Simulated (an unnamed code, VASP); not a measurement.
# Two plane-wave programs on ZrZnN

```xyz
3
Lattice="3.5599 0.0000 0.0000 -1.7800 3.0830 0.0000 0.0000 0.0000 5.9701" Properties=species:S:1:pos:R:3 pbc="T T T"
Zr    0.0000    2.0553    2.9851
Zn    0.0000    2.0553    0.0000
N     0.0000    0.0000    2.9851
```

Alike in both runs: task single point; functional PBE; k mesh 6 × 6 × 4; occupations gaussian, width 0.1 eV; collinear spin.

|  | VASP | unnamed code |
| --- | --- | --- |
| version | VASP 6.6.1 | unnamed code |
| potentials or method | VASP PAW PBE potentials, release 64 (Zr_sv, Zn, N) | scalar-relativistic, plane waves, PAW |
| plane-wave cutoff (eV) | 600 | 420 |
| valence electrons in the cell | 29 | 29 |

|  | VASP | unnamed code | unnamed code less VASP |
| --- | --- | --- | --- |
| gap on the k mesh at the Fermi level (eV) | none | none | - |
| pressure (GPa) | 0.2 | 0.1 | -0.05 |
| traceless stress, the component that is largest in VASP (GPa) | -0.06 | 0.04 | +0.104 |
| net moment per atom (μB) | 0.00 | 0.00 | 0.000 |

A gap of «none» marks a metal or a gap that the smearing closes. The unnamed code's warnings: seeded moment not kept.

Run times:

- unnamed code: 15 s of wall time on 1 thread of an Arm Neoverse V1, started by `dft run input.yaml --threads 1 --pin off --max-ram 2560MiB --backend cpu --events-out ev --progress --plain --runs-dir out`.

Each time is that of a single run on a shared host, so it is rough. A time includes anything else that the run computed. The unnamed code was a development build.
